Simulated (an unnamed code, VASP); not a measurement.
# Te2Mo in VASP and in the unnamed code

```
Te Mo
1.0
     3.57397    0.00000    0.00000
    -1.78699    3.09515    0.00000
     0.00000    0.00000   33.27021
Te Mo
2 1
Direct
  0.33333 0.66667 0.44539
  0.33333 0.66667 0.55461
  0.66667 0.33333 0.50000
```

Change from the starting cell: biaxial strain +0.020, atoms relaxed.

Alike in both runs: task relaxation of the atoms; functional PBE; dispersion D3(BJ); k mesh 12 × 12 × 1; occupations gaussian, width 0.02 eV; no spin polarisation.

```csv
,VASP,unnamed code
version,VASP 6.6.1,unnamed code
potentials or method,"VASP PAW PBE potentials, release 64 (Te, Mo_sv)","scalar-relativistic, plane waves, PAW"
plane-wave cutoff (eV),520,420
valence electrons in the cell,26,46
```

```csv
,VASP,unnamed code,unnamed code less VASP
"gap on the k mesh at the Fermi level, each at its own relaxed structure (eV)",1.03,1.03,0.000
```

VASP's potentials hold 26 valence electrons a cell and the unnamed code's 46, so a difference there can come from the potentials and not from the codes. The unnamed code's warnings: stress scf threshold loose, xc potential rough in thin density.

Spin-orbit coupling is off throughout.

Run times:

- unnamed code: 78 s of wall time on 2 threads of an Intel Xeon Platinum 8175M (Skylake/Cascade Lake), started by `dft run input.yaml --threads 2 --pin off --max-ram 5120MiB --backend cpu --events-out ev --progress --plain --runs-dir out`.

Each time is that of a single run on a shared host, so it is rough. The unnamed code's time covers its whole relaxation, of 4 steps. The unnamed code was a development build. These times show the scale of the cost.
